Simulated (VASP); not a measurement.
# ScHO2 (R-3m) in VASP: notebook

ScHO2 is run at these levels: r2SCAN; tasks: single point.

Program: VASP 6.6.1. These are calculated values, not measurements. Logs are shortened: lines on timing, memory, paths and dates and some standing lists are left out, and cuts for length are marked.

**1. The cell of the first run**

The structure is trigonal, space group R-3m (No. 166). The conventional cell has a = 3.203 Å, b = 3.203 Å, c = 13.420 Å, α = 90.00°, β = 90.00°, γ = 120.00°. Within 3.0 Å of Sc (site symmetry -3m) lie 6 O at 2.12 Å and 6 H at 2.90 Å. H (site symmetry -3m) has 2 O at 1.20 Å within 1.6 Å. O (site symmetry 3m) has 1 H at 1.20 Å within 1.6 Å.

**2. Single point, r2SCAN**

POSCAR reads:

```
ScHO2
1.0
    1.6016150647      0.9246928887      4.4731943132
   -1.6016150647      0.9246928887      4.4731943132
    0.0000000000     -1.8493857775      4.4731943132
Sc H O
1 1 2
Direct
    0.0000000000      0.0000000000      0.0000000000
    0.5000000000      0.5000000000      0.5000000000
    0.5897940841      0.5897940841      0.5897940841
    0.4102059159      0.4102059159      0.4102059159
```

INCAR.step1 reads:

```
SYSTEM = ScHO2
PREC = Accurate ; ENCUT = 520
ISMEAR = 0 ; SIGMA = 0.01
LREAL = .False. ; LASPH = .True.
NELM = 80 ; NBANDS = 20
GGA = PE ; ALGO = Normal
EDIFF = 1E-4 ; LWAVE = .True.
LCHARG = .False.
```

INCAR.step2 reads:

```
SYSTEM = ScHO2
PREC = Accurate ; ENCUT = 520
EDIFF = 1E-6 ; ISMEAR = 0
SIGMA = 0.01 ; LREAL = .False.
LASPH = .True. ; NELM = 80
ALGO = Normal ; ISIF = 2
LWAVE = .False. ; LCHARG = .False.
METAGGA = R2SCAN ; LMIXTAU = .True.
NBANDS = 20 ; ISTART = 1
```

KPOINTS reads:

```
Automatic mesh
0
Gamma
  10 10 10
  0 0 0
```

Potentials or basis: VASP PAW PBE potentials, release 64 (Sc_sv, H, O).

Started as:

```console
$ cat potpaw_PBE.64/Sc_sv/POTCAR potpaw_PBE.64/H/POTCAR potpaw_PBE.64/O/POTCAR > POTCAR
$ cp INCAR.step1 INCAR
$ mpirun -np 1 vasp_std > vasp.out
$ cp INCAR.step2 INCAR
$ mpirun -np 1 vasp_std > vasp.out
```

OUTCAR:

```text
SYSTEM = ScHO2
   PREC = Accurate
   ENCUT = 520
   EDIFF = 1E-6
   ISMEAR = 0
   LREAL = .False.
   LASPH = .True.
   NELM = 80
   ISIF = 2
   METAGGA = R2SCAN
   ISTART = 1

 ion  position               nearest neighbor table
   1  0.000  0.000  0.000-   3 2.12   4 2.12   3 2.12   3 2.12   4 2.12   4 2.12
   2  0.500  0.500  0.500-   3 1.20   4 1.20
   3  0.590  0.590  0.590-   2 1.20   1 2.12   1 2.12   1 2.12
   4  0.410  0.410  0.410-   2 1.20   1 2.12   1 2.12   1 2.12

  LATTYP: Found a trigonal (rhomboedric) cell.
 ALAT       =     4.8404230308
 COS(alpha) =     0.7810325058

  Lattice vectors:

 A1 = (   1.6016150647,   0.9246928887,   4.4731943132)
 A2 = (  -1.6016150647,   0.9246928887,   4.4731943132)
 A3 = (   0.0000000000,  -1.8493857775,   4.4731943132)

Analysis of symmetry for initial positions (statically):
=====================================================================
 Subroutine PRICEL returns:
 Original cell was already a primitive cell.

 Routine SETGRP: Setting up the symmetry group for a
 trigonal (rhombohedral) supercell.

 Subroutine GETGRP returns: Found 12 space group operations
 (whereof 12 operations were pure point group operations)
 out of a pool of 12 trial point group operations.

The static configuration has the point symmetry D_3d.

Analysis of symmetry for dynamics (positions and initial velocities):
=====================================================================
 Subroutine PRICEL returns:
 Original cell was already a primitive cell.

 Routine SETGRP: Setting up the symmetry group for a
 trigonal (rhombohedral) supercell.

 Subroutine GETGRP returns: Found 12 space group operations
 (whereof 12 operations were pure point group operations)
 out of a pool of 12 trial point group operations.

The dynamic configuration has the point symmetry D_3d.

 Subroutine INISYM returns: Found 12 space group operations
 (whereof 12 operations are pure point group operations),
 and found     1 'primitive' translations

----------------------------------------------------------------------------------------

                                     Primitive cell

  volume of cell :      39.7489

  direct lattice vectors                    reciprocal lattice vectors
     1.601615065  0.924692889  4.473194313     0.312184876  0.180240022  0.074517964
    -1.601615065  0.924692889  4.473194313    -0.312184876  0.180240022  0.074517964
     0.000000000 -1.849385777  4.473194313     0.000000000 -0.360480044  0.074517964

  length of vectors
     4.840423031  4.840423031  4.840423031     0.368101602  0.368101602  0.368101602

  position of ions in fractional coordinates (direct lattice)
     0.000000000  0.000000000  0.000000000
     0.500000000  0.500000000  0.500000000
     0.589794084  0.589794084  0.589794084
     0.410205916  0.410205916  0.410205916

  ion indices of the primitive-cell ions
   primitive index   ion index
                 1           1
                 2           2
                 3           3
                 4           4

----------------------------------------------------------------------------------------

 KPOINTS: Automatic mesh

Automatic generation of k-mesh.
 Grid dimensions read from file:
 generate k-points for:   10   10   10

 Generating k-lattice:

  Cartesian coordinates                     Fractional coordinates (reciprocal lattice)
     0.031218488  0.018024002  0.007451796     0.100000000  0.000000000  0.000000000
    -0.031218488  0.018024002  0.007451796     0.000000000  0.100000000  0.000000000
     0.000000000 -0.036048004  0.007451796     0.000000000  0.000000000  0.100000000

  Length of vectors
     0.036810160  0.036810160  0.036810160

  Shift w.r.t. Gamma in fractional coordinates (k-lattice)
     0.000000000  0.000000000  0.000000000

 Subroutine IBZKPT returns following result:
 ===========================================

 Found    116 irreducible k-points:

 Following reciprocal coordinates:
            Coordinates               Weight
  0.000000  0.000000  0.000000      1.000000
  0.100000  0.000000  0.000000      6.000000
  0.200000  0.000000  0.000000      6.000000
  0.300000  0.000000 -0.000000      6.000000
  0.400000  0.000000 -0.000000      6.000000
  0.500000  0.000000 -0.000000      3.000000
[... 16 lines left out ...]
  0.300000  0.300000 -0.000000      6.000000
  0.400000  0.300000 -0.000000     12.000000
 [... further k-points ...]
   k-points           NKPTS =    116   k-points in BZ     NKDIM =    116   number of bands    NBANDS=     20
   number of dos      NEDOS =    301   number of ions     NIONS =      4
   total plane-waves  NPLWV =  46656
   dimension x,y,z NGX =    36 NGY =   36 NGZ =   36
   dimension x,y,z NGXF=    72 NGYF=   72 NGZF=   72
   ions per type =               1   1   2
   NGX,Y,Z   is equivalent  to a cutoff of  12.36, 12.36, 12.36 a.u.
   NGXF,Y,Z  is equivalent  to a cutoff of  24.73, 24.73, 24.73 a.u.
 SYSTEM =  ScHO2
   PREC   = accura    normal or accurate (medium, high low for compatibility)
   ISTART =      1    job   : 0-new  1-cont  2-samecut
   ICHARG =      0    charge: 1-file 2-atom 10-const
   ISPIN  =      1    spin polarized calculation?
   LNONCOLLINEAR =      F non collinear calculations
   LSORBIT =      F    spin-orbit coupling
   LASPH  =      T    aspherical Exc in radial PAW
   ENCUT  =  520.0 eV  38.22 Ry    6.18 a.u.   9.00  9.00  9.00*2*pi/ulx,y,z
   NELM   =     80;   NELMIN=  2; NELMDL=  0     # of ELM steps
   EDIFF  = 0.1E-05   stopping-criterion for ELM
   LREAL  =      F    real-space projection
   EDIFFG = 0.1E-04   stopping-criterion for IOM
   NSW    =      0    number of steps for IOM
   IBRION =     -1    ionic relax: 0-MD 1-quasi-New 2-CG
   NFREE  =      0    steps in history (QN), initial steepest desc. (CG)
   ISIF   =      2    stress and relaxation
   ISYM   =      2    0-nonsym 1-usesym 2-fastsym
   POTIM  = 0.5000    time-step for ionic-motion
   TEBEG  =    0.0;   TEEND  =   0.0 temperature during run
   PSTRESS=    0.0 pullay stress
   NELECT =      24.0000    total number of electrons
   NUPDOWN=      -1.0000    fix difference up-down
   EMIN   =  10.00;   EMAX   =-10.00  energy-range for DOS
   EFERMI =   0.00;   METHOD = LEGACY
   ISMEAR =     0;   SIGMA  =   0.01  broadening in eV -4-tet -1-fermi 0-gaus
   EFERMI_NEDOS =   21; number of points for ismear=-14 and -15
   IALGO  =     38    algorithm
   IMIX   =      4    mixing-type and parameters
     AMIX     =   0.40;   BMIX     =  1.00
     AMIX_MAG =   1.60;   BMIX_MAG =  1.00
  volume/ion in A,a.u.               =       9.94        67.06
  Fermi-wavevector in a.u.,A,eV,Ry     =   1.383684  2.614784 26.049474  1.914582
  Thomas-Fermi vector in A             =   2.508259
   LORBIT       =      0    0 simple, 1 ext, 2 COOP (PROOUT), +10 PAW based schemes
   METAGGA = R2SCAN    functional components
   LHFCALC =     F    Hartree Fock is set to
   AEXX    =    0.0000 exact exchange contribution
   IVDW    =     0    specifies the selected vdW correction
   LEPSILON=     F    determine dielectric tensor
   LRPA    =     F    only Hartree local field effects (RPA)
 non-spin polarized calculation
 Gauss-broadening in eV      SIGMA  =   0.01
  energy-cutoff  :      520.00
  volume of cell :       39.75
 maximum number of plane-waves:      1086
   NGX = 17   NGY = 17   NGZ = 17

 number of electron      24.0000003 magnetization

 Free energy of the ion-electron system (eV)
  ---------------------------------------------------
  ext. energy  EPLUGINS =         0.00000000
  ---------------------------------------------------
  free energy    TOTEN  =       -37.79227906 eV

  energy without entropy =      -37.79227906  energy(sigma->0) =      -37.79227906

 E-fermi :   1.3391     XC(G=0): -10.9705

 val. band max:        1.2766472630   @ k =  -0.1000   0.1000   0.0000
 cond. band min:       5.8442136724   @ k =   0.5000   0.5000  -0.0000
 fundamental gap:      4.5675664094
 Fermi energy:         1.3391076305

 k-point     1 :       0.0000    0.0000    0.0000
  band No.  band energies     occupation
      1     -47.8076      2.00000
      2     -25.6404      2.00000
      3     -25.2608      2.00000
      4     -25.2608      2.00000
      5     -17.5355      2.00000
      6     -15.1524      2.00000
[... 12 lines left out ...]
     19      13.1058      0.00000
     20      17.6196      0.00000

 k-point     2 :       0.1000    0.0000    0.0000
  band No.  band energies     occupation
      1     -47.8015      2.00000
      2     -25.6237      2.00000
      3     -25.3295      2.00000
      4     -25.2713      2.00000
      5     -17.4369      2.00000
      6     -15.2144      2.00000
[... 12 lines left out ...]
     19      13.6101      0.00000
     20      17.6033      0.00000

 k-point     3 :       0.2000    0.0000    0.0000
  band No.  band energies     occupation
      1     -47.7853      2.00000
      2     -25.5849      2.00000
      3     -25.4972      2.00000
      4     -25.2986      2.00000
      5     -17.1811      2.00000
      6     -15.3772      2.00000
[... 12 lines left out ...]
     19      14.7087      0.00000
     20      17.1831      0.00000

 k-point     4 :       0.3000    0.0000   -0.0000
  band No.  band energies     occupation
      1     -47.7652      2.00000
      2     -25.7157      2.00000
      3     -25.5132      2.00000
      4     -25.3321      2.00000
      5     -16.8651      2.00000
      6     -15.5826      2.00000
[... 429 lines left out ...]
 k-point    23 :       0.3000    0.3000   -0.0000
  band No.  band energies     occupation
      1     -47.7651      2.00000
      2     -25.7070      2.00000
      3     -25.5179      2.00000
      4     -25.3325      2.00000
      5     -17.0303      2.00000
      6     -15.3946      2.00000
[... 12 lines left out ...]
     19      14.3422      0.00000
     20      16.1756      0.00000

 k-point    24 :       0.4000    0.3000   -0.0000
  band No.  band energies     occupation
      1     -47.7539      2.00000
      2     -25.7828      2.00000
      3     -25.4914      2.00000
      4     -25.3794      2.00000
      5     -16.9751      2.00000
      6     -15.3650      2.00000
[... 12 lines left out ...]
     19      14.2618      0.00000
     20      15.7334      0.00000

 [... further k-points ...]

------------------------ aborting loop because EDIFF is reached ----------------------------------------

  FORCE on cell =-STRESS in cart. coord.  units (eV):
  Direction    XX          YY          ZZ          XY          YZ          ZX
  --------------------------------------------------------------------------------------
  -------------------------------------------------------------------------------------
  Total        0.6435449      0.6435449      0.5126128      0.0000000     -0.0000000      0.0000000
  in kB       25.9396906     25.9396906     20.6621418      0.0000000     -0.0000000      0.0000000
  external PRESSURE =      24.1805076 kB  Pullay stress =       0.0000000 kB

 VOLUME and BASIS-vectors are now :
 -----------------------------------------------------------------------------
  energy-cutoff  :      520.00
  volume of cell :       39.75
      direct lattice vectors                 reciprocal lattice vectors
     1.601615065  0.924692889  4.473194313     0.312184876  0.180240022  0.074517964
    -1.601615065  0.924692889  4.473194313    -0.312184876  0.180240022  0.074517964
     0.000000000 -1.849385777  4.473194313     0.000000000 -0.360480044  0.074517964

 POSITION                                       TOTAL-FORCE (eV/Angst)
 -----------------------------------------------------------------------------------
      0.00000      0.00000      0.00000         0.000000      0.000000     -0.000000
      0.00000     -0.00000      6.70979        -0.000000      0.000000     -0.000000
      0.00000     -0.00000      7.91479         0.000000      0.000000     -0.097791
      0.00000     -0.00000      5.50479         0.000000     -0.000000      0.097791
 -----------------------------------------------------------------------------------
    total drift:                                0.000000     -0.000000      0.000000

  FREE ENERGIE OF THE ION-ELECTRON SYSTEM (eV)
  ---------------------------------------------------
  free  energy   TOTEN  =       -37.7922790561 eV

  energy  without entropy=      -37.7922790561  energy(sigma->0) =      -37.79227906
```

It took 6.8 min on 1 thread of AMD EPYC 9R45 (Zen 5), shared host; peak memory 0.25 GiB.

What came out:

- Free energy: -37.7923 eV
- Pressure: 2.4 GPa
- Largest force: 0.098 eV/Å
- Band gap on the k mesh: 4.57 eV (least direct gap 4.99 eV)

Forces in eV/Å, atoms in the order of the input:
```
Sc   0.000  0.000  0.000
H    0.000  0.000  0.000
O    0.000  0.000 -0.098
O    0.000  0.000  0.098
```

Caveat: the PAW data sets were made with another functional, which shifts forces and pressure a little. A k mesh can miss the band edges.

**3. Single point, r2SCAN (epitaxial xy strain +3.4%)**

POSCAR reads:

```
ScHO2
1.0
    1.6554293309      0.9557625698      4.4038421139
   -1.6554293309      0.9557625698      4.4038421139
    0.0000000000     -1.9115251396      4.4038421139
Sc H O
1 1 2
Direct
    0.0000000000      0.0000000000      0.0000000000
    0.5000000000      0.5000000000      0.5000000000
    0.5914725840      0.5914725840      0.5914725840
    0.4085274160      0.4085274160      0.4085274160
```

INCAR.step1 reads:

```
SYSTEM = ScHO2
PREC     = Accurate       ! precision mode
ENCUT    = 520            ! plane-wave cutoff, eV
ISMEAR   = 0              ! smearing method
SIGMA    = 0.01           ! smearing width, eV
LREAL    = .FALSE.        ! projectors in reciprocal space
LASPH    = .TRUE.         ! aspherical terms in the spheres
NELM     = 60             ! most SCF steps
NBANDS   = 20             ! bands
GGA      = PE             ! functional
ALGO     = Normal         ! electronic algorithm
EDIFF    = 1E-4           ! SCF threshold, eV
LWAVE    = .TRUE.         ! write WAVECAR
LCHARG   = .FALSE.        ! write CHGCAR
```

INCAR.step2 reads:

```
SYSTEM = ScHO2
PREC     = Accurate       ! precision mode
ENCUT    = 520            ! plane-wave cutoff, eV
EDIFF    = 1E-6           ! SCF threshold, eV
ISMEAR   = 0              ! smearing method
SIGMA    = 0.01           ! smearing width, eV
LREAL    = .FALSE.        ! projectors in reciprocal space
LASPH    = .TRUE.         ! aspherical terms in the spheres
NELM     = 60             ! most SCF steps
ALGO     = Normal         ! electronic algorithm
ISIF     = 2              ! what is computed and relaxed
LWAVE    = .FALSE.        ! write WAVECAR
LCHARG   = .TRUE.         ! write CHGCAR
METAGGA  = R2SCAN         ! meta-GGA
LMIXTAU  = .TRUE.       
LELF     = .TRUE.         ! ELF
LVHAR    = .TRUE.       
NBANDS   = 20             ! bands
ISTART   = 1
```

KPOINTS reads:

```
regular mesh
0
G
  10 10 10
  0 0 0
```

Potentials or basis: VASP PAW PBE potentials, release 64 (Sc_sv, H, O).

Started as:

```console
$ cat potpaw_PBE.64/Sc_sv/POTCAR potpaw_PBE.64/H/POTCAR potpaw_PBE.64/O/POTCAR > POTCAR
$ cp INCAR.step1 INCAR
$ mpirun -np 1 vasp_std > vasp.out
$ cp INCAR.step2 INCAR
$ mpirun -np 1 vasp_std > vasp.out
```

OUTCAR:

```text
SYSTEM = ScHO2
   PREC = Accurate
   ENCUT = 520
   EDIFF = 1E-6
   ISMEAR = 0
   LREAL = .FALSE.
   LASPH = .TRUE.
   NELM = 60
   ISIF = 2
   METAGGA = R2SCAN
   ISTART = 1

 ion  position               nearest neighbor table
   1  0.000  0.000  0.000-   3 2.15   4 2.15   3 2.15   3 2.15   4 2.15   4 2.15
   2  0.500  0.500  0.500-   3 1.21   4 1.21
   3  0.591  0.591  0.591-   2 1.21   1 2.15   1 2.15   1 2.15
   4  0.409  0.409  0.409-   2 1.21   1 2.15   1 2.15   1 2.15
[... 751 lines left out ...]

  FORCE on cell =-STRESS in cart. coord.  units (eV):
  Direction    XX          YY          ZZ          XY          YZ          ZX
  --------------------------------------------------------------------------------------
  -------------------------------------------------------------------------------------
  Total       -2.0509025     -2.0509025      0.4454077      0.0000000      0.0000000      0.0000000
  in kB      -78.5980798    -78.5980798     17.0696523      0.0000000      0.0000000      0.0000000
  external PRESSURE =     -46.7088357 kB  Pullay stress =       0.0000000 kB

 VOLUME and BASIS-vectors are now :
 -----------------------------------------------------------------------------
  energy-cutoff  :      520.00
  volume of cell :       41.81
      direct lattice vectors                 reciprocal lattice vectors
     1.655429331  0.955762570  4.403842114     0.302036451  0.174380826  0.075691481
    -1.655429331  0.955762570  4.403842114    -0.302036451  0.174380826  0.075691481
     0.000000000 -1.911525140  4.403842114     0.000000000 -0.348761653  0.075691481

 POSITION                                       TOTAL-FORCE (eV/Angst)
 -----------------------------------------------------------------------------------
      0.00000      0.00000      0.00000        -0.000000     -0.000000     -0.000000
      0.00000      0.00000      6.60576         0.000000      0.000000     -0.000000
      0.00000      0.00000      7.81426        -0.000000     -0.000000     -0.076873
      0.00000      0.00000      5.39727        -0.000000      0.000000      0.076873
 -----------------------------------------------------------------------------------
    total drift:                                0.000000     -0.000000     -0.000000

  FREE ENERGIE OF THE ION-ELECTRON SYSTEM (eV)
  ---------------------------------------------------
  free  energy   TOTEN  =       -37.7366303561 eV

  energy  without entropy=      -37.7366303561  energy(sigma->0) =      -37.73663036
```

OUTCAR.step1:

```text
SYSTEM = ScHO2
   PREC = Accurate
   ENCUT = 520
   ISMEAR = 0
   LREAL = .FALSE.
   LASPH = .TRUE.
[... 781 lines left out ...]
      0.00000      0.00000      6.60576         0.000000      0.000000      0.000000
      0.00000      0.00000      7.81426         0.000000      0.000000     -0.038325
      0.00000      0.00000      5.39727         0.000000     -0.000000      0.038325
 -----------------------------------------------------------------------------------
    total drift:                                0.000000     -0.000000     -0.000000

  FREE ENERGIE OF THE ION-ELECTRON SYSTEM (eV)
  ---------------------------------------------------
  free  energy   TOTEN  =       -29.7551680189 eV

  energy  without entropy=      -29.7551680189  energy(sigma->0) =      -29.75516802
```

Run time: 7.3 min. Hardware: 1 thread of AMD EPYC 9R45 (Zen 5), shared host; peak memory 0.25 GiB.

Results:

```
Free energy            : -37.7366 eV
Pressure               : -4.7 GPa
Largest force          : 0.077 eV/Å
Band gap on the k mesh : 4.43 eV (least direct gap 4.71 eV)
```

Forces in eV/Å, atoms in the order of the input:
```
Sc   0.000  0.000  0.000
H    0.000  0.000  0.000
O    0.000  0.000 -0.077
O    0.000  0.000  0.077
```

Caveat: the cell differs from its parent crystal (epitaxial xy strain +3.4%); the stress differs along the axes, from -8 to 2 GPa; the PAW data sets were made with another functional, which shifts forces and pressure a little.
